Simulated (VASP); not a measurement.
Set up this calculation in VASP 6.6.1, as the native input.

| Quantity | Value |
| --- | --- |
| Task | relaxation of cell and atoms |
| Functional | PBEsol |
| Potentials or basis | VASP PAW PBE potentials, release 64 (Au, Ir, O) |
| Cutoff | 600 eV |
| k mesh | 10 × 10 × 10 |
| Occupations | gaussian, width 0.05 eV |
| Spin | no spin polarisation |
| Dipole correction | no |
| Further INCAR settings | ALGO = Normal; EDIFF = 1e-06; IBRION = 2; EDIFFG = -0.01; NSW = 80; ISIF = 3 |

The structure of IrAuO2 lies in POSCAR:

```
IrAuO2
1.0
    1.7854019984      1.0308023244      6.7409237168
   -1.7854019984      1.0308023244      6.7409237168
    0.0000000000     -2.0616046488      6.7409237168
Au Ir O
1 1 2
Direct
    0.0000000000      0.0000000000      0.0000000000
    0.5000000000      0.5000000000      0.5000000000
    0.1066000000      0.1066000000      0.1066000000
    0.8934000000      0.8934000000      0.8934000000
```

These files were run (other wordings do the same):

INCAR

```
SYSTEM = IrAuO2
PREC = Accurate
ENCUT = 600
EDIFF = 1E-6
ISMEAR = 0
SIGMA = 0.05
LREAL = .False.
LASPH = .True.
NELM = 100
ALGO = Normal
ISIF = 3
LWAVE = .False.
LCHARG = .False.
GGA = PS
IBRION = 2
NSW = 80
EDIFFG = -0.01
```

KPOINTS

```
Automatic mesh
0
Gamma
  10 10 10
  0 0 0
```

Potentials or basis: VASP PAW PBE potentials, release 64 (Au, Ir, O).

The run is started by

```sh
$ cat potpaw_PBE.64/Au/POTCAR potpaw_PBE.64/Ir/POTCAR potpaw_PBE.64/O/POTCAR > POTCAR
$ mpirun -np 1 vasp_std > vasp.out
```

Results of the run:

The relaxed volume is 13.00 Å³/atom, the relaxed cell is a = 6.297 Å, b = 6.297 Å, c = 6.297 Å, α = 29.03°, β = 29.03°, γ = 29.03° and the space group after relaxing (to 0.1 Å) is R-3m (No. 166). The energy gained by relaxing is 899.8 meV/atom. The ionic steps are 14, the pressure after relaxing is 0.0 GPa and the largest force after relaxing is 0.005 eV/Å. The band gap on the k mesh is 0.70 eV (least direct gap 1.18 eV).

Caveat: the volume moved by over 15 % at a fixed basis, so the end points are rough; the PAW data sets were made with another functional, which shifts forces and pressure a little; spin-orbit coupling is left out, which moves the levels of the heavy elements.

Run time: 60 min on 1 thread of Intel(R) Xeon(R) Platinum 8488C (Sapphire Rapids), with other jobs on the host, peak memory 0.66 GiB.
